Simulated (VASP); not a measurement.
A run of VASP 6.6.1 is set up as follows.

Contents of POSCAR:

```
Sn
1.0
    0.0000000000      3.2844597792      3.2844597792
    3.2844597792      0.0000000000      3.2844597792
    3.2844597792      3.2844597792      0.0000000000
Sn
2
Direct
    0.0000000000      0.0000000000      0.0000000000
    0.2500000000      0.2500000000      0.2500000000
```

INCAR.step1

```
ALGO     = Normal         # electronic algorithm
EDIFF    = 1E-5           # SCF threshold, eV
ENCUT    = 550            # plane-wave cutoff, eV
GGA      = PE             # functional
GGA_COMPAT= F            
ISMEAR   = -1             # smearing method
LASPH    = T              # aspherical terms in the spheres
LCHARG   = F              # write CHGCAR
LREAL    = F              # projectors in reciprocal space
LWAVE    = T              # write WAVECAR
NBANDS   = 21             # bands
NELM     = 120            # most SCF steps
PREC     = Accurate       # precision mode
SIGMA    = 0.05           # smearing width, eV
```

Contents of INCAR.step2:

```
ALGO     = Normal         # electronic algorithm
EDIFF    = 1E-6           # SCF threshold, eV
ENCUT    = 550            # plane-wave cutoff, eV
GGA_COMPAT= F            
ISIF     = 2              # what is computed and relaxed
ISMEAR   = -1             # smearing method
ISTART   = 1            
LASPH    = T              # aspherical terms in the spheres
LCHARG   = F              # write CHGCAR
LMIXTAU  = T            
LREAL    = F              # projectors in reciprocal space
LWAVE    = F              # write WAVECAR
METAGGA  = R2SCAN         # meta-GGA
NBANDS   = 21             # bands
NELM     = 120            # most SCF steps
PREC     = Accurate       # precision mode
SIGMA    = 0.05           # smearing width, eV
```

Contents of KPOINTS:

```
k-points
0
Gamma
  4 4 4
```

Potentials or basis: VASP PAW PBE potentials, release 64 (Sn_d).

Command:

```bash
$ cat potpaw_PBE.64/Sn_d/POTCAR > POTCAR
$ cp INCAR.step1 INCAR
$ mpirun -np 1 vasp_std > vasp.out
$ cp INCAR.step2 INCAR
$ mpirun -np 1 vasp_std > vasp.out
```

Task: Predict the pressure.

Result: 0.5 GPa.

Task: What does it give for the band gap on the k mesh?

Result: Zero (filled and empty bands touch).

Caveat: the k points lie up to 0.41 Å⁻¹ apart; the PAW data sets were made with another functional, which shifts forces and pressure a little; spin-orbit coupling is left out, which moves the levels of the heavy elements.

Run time: the r2SCAN single point behind this (2 atoms in its input) took 64 s on one MPI rank of Intel Xeon (Emerald Rapids). The host was shared with other jobs, which can slow a run.
